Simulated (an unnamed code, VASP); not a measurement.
## TiAl3: VASP beside the unnamed code

INCAR

```
ALGO     = Fast           # electronic algorithm
EDIFF    = 1E-6           # SCF threshold, eV
ENCUT    = 520            # plane-wave cutoff, eV
GGA      = PS             # functional
ISIF     = 2              # what is computed and relaxed
ISMEAR   = 0              # smearing method
LASPH    = T              # aspherical terms in the spheres
LCHARG   = F              # write CHGCAR
LREAL    = F              # projectors in reciprocal space
LWAVE    = F              # write WAVECAR
NBANDS   = 18             # bands
NELM     = 100            # most SCF steps
PREC     = Accurate       # precision mode
SIGMA    = 0.15           # smearing width, eV
```

Contents of KPOINTS:

```
k-points
0
Gamma
  12 12 12
```

The input POSCAR:

```
TiAl3
1.0
    3.9483448106      0.0000000000      0.0000000000
    0.0000000000      3.9483448106      0.0000000000
    0.0000000000      0.0000000000      3.9483448106
Ti Al
1 3
Direct
    0.0303924824      0.0000000000      0.0000000000
    0.5000000000      0.5000000000      0.0000000000
    0.5000000000      0.0000000000      0.5000000000
    0.0000000000      0.5000000000      0.5000000000
```

Input for the unnamed code:

```yaml
crystal:
  lattice:
    - [3.9483448106, 0.0, 0.0]
    - [0.0, 3.9483448106, 0.0]
    - [0.0, 0.0, 3.9483448106]
  atoms:
    - { symbol: Ti, position: [0.0303924824, 0.0, 0.0] }
    - { symbol: Al, position: [0.5, 0.5, 0.0] }
    - { symbol: Al, position: [0.5, 0.0, 0.5] }
    - { symbol: Al, position: [0.0, 0.5, 0.5] }
basis:
  ecutwfc: 420
kpoints:
  mp_grid: { grid: [12, 12, 12] }
hamiltonian:
  xc: pbesol
scf:
  occupations: { method: gaussian, width: 0.15 }
output:
  forces: true
  stress: true
  eigenvalues: true
  write_density: true
  write_potential: true
  elf: true
  volumetric_format: npy
```

Alike in both runs: task single point; functional PBEsol; k mesh 12 × 12 × 12; occupations gaussian, width 0.15 eV; no spin polarisation.

|  | VASP | unnamed code |
| --- | --- | --- |
| version | VASP 6.6.1 | unnamed code |
| potentials or method | VASP PAW PBE potentials, release 64 (Ti_sv, Al) | scalar-relativistic, plane waves, PAW |
| plane-wave cutoff (eV) | 520 | 420 |
| valence electrons in the cell | 21 | 21 |

```csv
,VASP,unnamed code,unnamed code less VASP
gap on the k mesh at the Fermi level (eV),none,none,-
pressure (GPa),0.5,0.5,-0.03
"traceless stress, the component that is largest in VASP (GPa)",0.12,0.12,+0.002
rms of the force components (eV/Å),0.382,0.380,-0.0017
```

VASP's potentials were made for PBE, not for PBEsol. Atom by atom the forces differ by 0.002 eV/Å (rms over components). A gap of «none» marks a metal or a gap that the smearing closes.

Cost of the runs:

|  | VASP | unnamed code |
| --- | --- | --- |
| wall time | not given | 10 s |
| run on | 1 core | 1 thread |
| processor | Intel Xeon Platinum 8124M (Skylake/Cascade Lake) | Intel Xeon 6975P-C (Granite Rapids) |
| launch command | `mpirun -np 1 vasp_std > vasp.out` | `dft run input.yaml --threads 1 --pin off --max-ram 2560MiB --backend cpu --events-out ev --progress --plain --runs-dir out` |

Each run was timed once on a host shared with other jobs, which can slow it. A time includes anything else that the run computed. The unnamed code was a development build.
